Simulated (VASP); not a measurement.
Input of a VASP 6.6.1 run:

INCAR

```
SYSTEM = Be3Ga2
  PREC = Accurate
  ENCUT = 600
  EDIFF = 1E-7
  ISMEAR = 0
  SIGMA = 0.1
  LREAL = .False.
  LASPH = .True.
  NELM = 120
  ALGO = Normal
  ISIF = 3
  LWAVE = .False.
  LCHARG = .False.
  GGA = PE
  IBRION = 2
  NSW = 90
  EDIFFG = -0.04
  GGA_COMPAT = .False.
  NELMIN = 4
```

KPOINTS

```
Automatic mesh
0
Gamma
  4 4 4
  0 0 0
```

Contents of POSCAR:

```
Be3Ga2
1.0
    4.0633340400      0.0000000000      0.0000000000
    0.0000000000      4.0633340400      0.0000000000
    0.0000000000      0.0000000000      4.0633340400
Be Ga
3 2
Direct
    0.5000000000      0.0000000000      0.0000000000
    0.0000000000      0.5000000000      0.0000000000
    0.0000000000      0.0000000000      0.5000000000
    0.0000000000      0.0000000000      0.0000000000
    0.5000000000      0.5000000000      0.5000000000
```

Potentials or basis: VASP PAW PBE potentials, release 64 (Be, Ga_d).

Launch:

```bash
$ cat potpaw_PBE.64/Be/POTCAR potpaw_PBE.64/Ga_d/POTCAR > POTCAR
$ mpirun -np 1 vasp_std > vasp.out
```

**Question.** What does it give for the relaxed volume?

**Answer.** 15.58 Å³/atom.

**Question.** What does it give for the space group after relaxing (to 0.1 Å)?

**Answer.** Pm-3m (No. 221).

Step by step:
| step | energy change (eV) | largest force (eV/Å) | pressure (GPa) | volume (Å³) |
| --- | --- | --- | --- | --- |
| 1 | 0.0000 | 0.0000 | 12.65 | 67.09 |
| 2 | -0.3858 | 0.0000 | 0.23 | 77.91 |

Caveat: the k points lie up to 0.37 Å⁻¹ apart in the final cell, too coarse for converged energies and pressures of a metal; the volume moved by over 15 % at a fixed basis, so the end points are rough.

The PBE cell relaxation behind this (5 atoms in its input) took 41 s of wall time on one MPI rank of Intel Xeon 8481C. The host was shared, so the time is rough.
